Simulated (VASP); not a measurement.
# BN (P6_3mc) in VASP: notebook, part 2 of 2

VASP 6.6.1. Earlier steps stand in the parts before.

## Step 3: Single point, LDA

Contents of INCAR:

```
PREC = Accurate
ENCUT = 600
EDIFF = 1E-6
ISMEAR = 0
SIGMA = 0.05
LREAL = False
LASPH = True
NELM = 120
ALGO = Normal
ISIF = 2
LWAVE = False
LCHARG = False
GGA = CA
NBANDS = 16
GGA_COMPAT = False
```

Contents of KPOINTS:

```
regular mesh
0
Gamma
  12 12 6
```

Contents of POSCAR:

```
BN
1.0
    2.4826114220      0.0000000000      0.0000000000
   -1.2413057110      2.1500045592      0.0000000000
    0.0000000000      0.0000000000      4.3132890846
B N
2 2
Direct
    0.6666666667      0.3333333333      1.0266534510
    0.3333333333      0.6666666667      0.5266534510
    0.6666666667      0.3333333333      0.6252912690
    0.3333333333      0.6666666667      0.1252912690
```

Potentials or basis: VASP PAW LDA potentials, release 64 (B, N).

Launch:

```sh
> cat potpaw_LDA.64/B/POTCAR potpaw_LDA.64/N/POTCAR > POTCAR
> mpirun -np 1 vasp_std > vasp.out
```

OUTCAR:

```text
PREC = Accurate
   ENCUT = 600
   EDIFF = 1E-6
   ISMEAR = 0
   LREAL = False
   LASPH = True
   NELM = 120
   ISIF = 2
   GGA = CA

 ion  position               nearest neighbor table
   1  0.667  0.333  0.027-   4 1.50   4 1.50   4 1.50   3 1.73
   2  0.333  0.667  0.527-   3 1.50   3 1.50   3 1.50   4 1.73
   3  0.667  0.333  0.625-   2 1.50   2 1.50   2 1.50   1 1.73
   4  0.333  0.667  0.125-   1 1.50   1 1.50   1 1.50   2 1.73

  LATTYP: Found a hexagonal cell.
 ALAT       =     2.4826114220
 C/A-ratio  =     1.7374000000

  Lattice vectors:

 A1 = (   2.4826114220,   0.0000000000,   0.0000000000)
 A2 = (  -1.2413057110,   2.1500045592,   0.0000000000)
 A3 = (   0.0000000000,   0.0000000000,   4.3132890846)

Analysis of symmetry for initial positions (statically):
=====================================================================
 Subroutine PRICEL returns:
 Original cell was already a primitive cell.

 Routine SETGRP: Setting up the symmetry group for a
 hexagonal supercell.

 Subroutine GETGRP returns: Found 12 space group operations
 (whereof  6 operations were pure point group operations)
[... 174 lines left out ...]
 cond. band min:      13.6450620566   @ k =   0.5000   0.0000   0.3333
 fundamental gap:      5.3729047146
 Fermi energy:         8.5803428530

 k-point     1 :       0.0000    0.0000    0.0000
  band No.  band energies     occupation
      1     -12.7386      2.00000
      2      -8.8565      2.00000
      3      -3.1674      2.00000
      4       5.7186      2.00000
      5       5.7186      2.00000
      6       7.2888      2.00000
[... 433 lines left out ...]
      3      -0.9699      2.00000
      4       0.4228      2.00000
      5       1.3266      2.00000
      6       3.3363      2.00000
[... 8 lines left out ...]
     15      24.1525      0.00000
     16      24.6773      0.00000

 [... further k-points ...]

------------------------ aborting loop because EDIFF is reached ----------------------------------------

  FORCE on cell =-STRESS in cart. coord.  units (eV):
  Direction    XX          YY          ZZ          XY          YZ          ZX
  --------------------------------------------------------------------------------------
  -------------------------------------------------------------------------------------
  Total        3.2070792      3.2070792     -2.0727110     -0.0000000      0.0000000     -0.0000000
  in kB      223.1842653    223.1842653   -144.2422992     -0.0000000      0.0000000     -0.0000000
  external PRESSURE =     100.7087438 kB  Pullay stress =       0.0000000 kB

 VOLUME and BASIS-vectors are now :
 -----------------------------------------------------------------------------
  energy-cutoff  :      600.00
  volume of cell :       23.02
      direct lattice vectors                 reciprocal lattice vectors
     2.482611422  0.000000000  0.000000000     0.402801659  0.232557646  0.000000000
    -1.241305711  2.150004559  0.000000000     0.000000000  0.465115293  0.000000000
     0.000000000  0.000000000  4.313289085     0.000000000  0.000000000  0.231841636

 POSITION                                       TOTAL-FORCE (eV/Angst)
 -----------------------------------------------------------------------------------
      1.24131      0.71667      0.11496         0.000000      0.000000     -1.732549
     -0.00000      1.43334      2.27161        -0.000000      0.000000     -1.732549
      1.24131      0.71667      2.69706        -0.000000      0.000000      1.732549
     -0.00000      1.43334      0.54042         0.000000     -0.000000      1.732549
 -----------------------------------------------------------------------------------
    total drift:                                0.000000      0.000000      0.001435

  FREE ENERGIE OF THE ION-ELECTRON SYSTEM (eV)
  ---------------------------------------------------
  free  energy   TOTEN  =       -38.4177193390 eV

  energy  without entropy=      -38.4177193390  energy(sigma->0) =      -38.41771934
```

stdout:

```text
POSCAR found type information on POSCAR B N
 POSCAR found :  2 types and       4 ions
 scaLAPACK will be used
 LDA part: xc-table for (Slater(with rela. corr.)+CA(PZ))
 , standard interpolation
 POSCAR, INCAR and KPOINTS ok, starting setup
 FFT: planning ... GRIDC
 FFT: planning ... GRID_SOFT
 FFT: planning ... GRID
 WAVECAR not read
 entering main loop
```

It took 23 s on 1 thread of Intel Xeon 8481C, shared host; peak memory 0.14 GiB.

What came out:

* Free energy: -38.4177 eV
* Pressure: 10.1 GPa
* Largest force: 1.733 eV/Å
* Band gap on the k mesh: 5.37 eV (least direct gap 6.12 eV)

Forces on the atoms (eV/Å):
```
B    0.000  0.000 -1.733
B    0.000  0.000 -1.733
N    0.000  0.000  1.733
N    0.000  0.000  1.733
```

Stress tensor (GPa, compression positive):
```
 22.32   0.00   0.00
  0.00  22.32   0.00
  0.00   0.00 -14.42
```

Levels at points of the mesh, in eV from the valence-band top:
```csv
k point,band 6,band 7,band 8,band 9,band 10,band 11
"(0.00, 0.00, 0.00)",-0.98,-0.98,0.00,6.12,8.71,8.71
"(0.50, 0.00, 0.00)",-5.64,-4.04,-3.50,6.78,7.07,10.81
"(0.00, 0.00, 0.50)",-1.83,-1.83,-1.83,9.67,9.67,9.90
"(0.50, 0.00, 0.50)",-4.69,-3.61,-3.61,5.59,5.59,9.22
```

Caveat: the stress differs along the axes, from -14 to 22 GPa; forces of over 1 eV/Å act on the atoms, so gaps and moduli don't describe the material at rest. A k mesh can miss the band edges.
